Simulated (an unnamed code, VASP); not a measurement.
**Two plane-wave programs on LiSi2**

File INCAR:

```
SYSTEM = LiSi2
  ALGO = Normal
  EDIFF = 1E-7
  ENCUT = 520
  GGA = PE
  ISIF = 2
  ISMEAR = 0
  LASPH = .TRUE.
  LCHARG = .FALSE.
  LREAL = .FALSE.
  LWAVE = .FALSE.
  NBANDS = 20
  NELM = 60
  PREC = Accurate
  SIGMA = 0.1
```

Contents of KPOINTS:

```
k-points
0
G
  8 8 4
  0 0 0
```

POSCAR

```
LiSi2
1.0
   -1.9930377131      1.9930377131      2.8076063170
   -1.9930377131     -1.9930377131      2.8076063170
    3.9860754263      0.0000000000      5.6152126340
Li Si
2 4
Direct
    1.0000000000      1.0000000000      0.0000000000
    0.5000000000      0.5000000000      0.5000000000
    0.6250000000      0.6250000000      0.1250000000
    0.1250000000      0.1250000000      0.6250000000
    0.8750000000      0.8750000000      0.3750000000
    0.3750000000      0.3750000000      0.8750000000
```

Input for the unnamed code:

```yaml
crystal:
  lattice:
    - [-1.9930377131, 1.9930377131, 2.807606317]
    - [-1.9930377131, -1.9930377131, 2.807606317]
    - [3.9860754263, 0.0, 5.615212634]
  atoms:
    - { symbol: Li, position: [1.0, 1.0, 0.0] }
    - { symbol: Li, position: [0.5, 0.5, 0.5] }
    - { symbol: Si, position: [0.625, 0.625, 0.125] }
    - { symbol: Si, position: [0.125, 0.125, 0.625] }
    - { symbol: Si, position: [0.875, 0.875, 0.375] }
    - { symbol: Si, position: [0.375, 0.375, 0.875] }
basis:
  ecutwfc: 420
kpoints:
  mp_grid: { grid: [8, 8, 4] }
hamiltonian:
  xc: pbe
scf:
  occupations: { method: gaussian, width: 0.1 }
output:
  forces: true
  stress: true
  eigenvalues: true
```

Alike in both runs: task single point; functional PBE; k mesh 8 × 8 × 4; occupations gaussian, width 0.1 eV; no spin polarisation.

|  | VASP | unnamed code |
| --- | --- | --- |
| version | VASP 6.6.1 | unnamed code |
| potentials or method | VASP PAW PBE potentials, release 64 (Li_sv, Si) | scalar-relativistic, plane waves, PAW |
| plane-wave cutoff (eV) | 520 | 420 |
| valence electrons in the cell | 22 | 22 |

|  | VASP | unnamed code | unnamed code less VASP |
| --- | --- | --- | --- |
| gap on the k mesh at the Fermi level (eV) | none | none | - |
| rms of the force components (eV/Å) | 0.014 | 0.014 | 0.0000 |

Atom by atom the forces differ by 0.000 eV/Å (rms over components). A gap of «none» marks a metal or a gap that the smearing closes.

Noted on VASP's run: the cutoff is under 1.25 times that of the potentials, so the pressure is a little rough.

Run times:

- unnamed code: 7.2 s of wall time on 1 thread of an Arm Neoverse V1, started by `dft run input.yaml --threads 1 --pin off --max-ram 2560MiB --backend cpu --events-out ev --progress --plain --runs-dir out`.

Each run was timed once on a host shared with other jobs, which can slow it. A run may also have computed things that aren't shown. The unnamed code was a development build. These times show the scale of the cost.
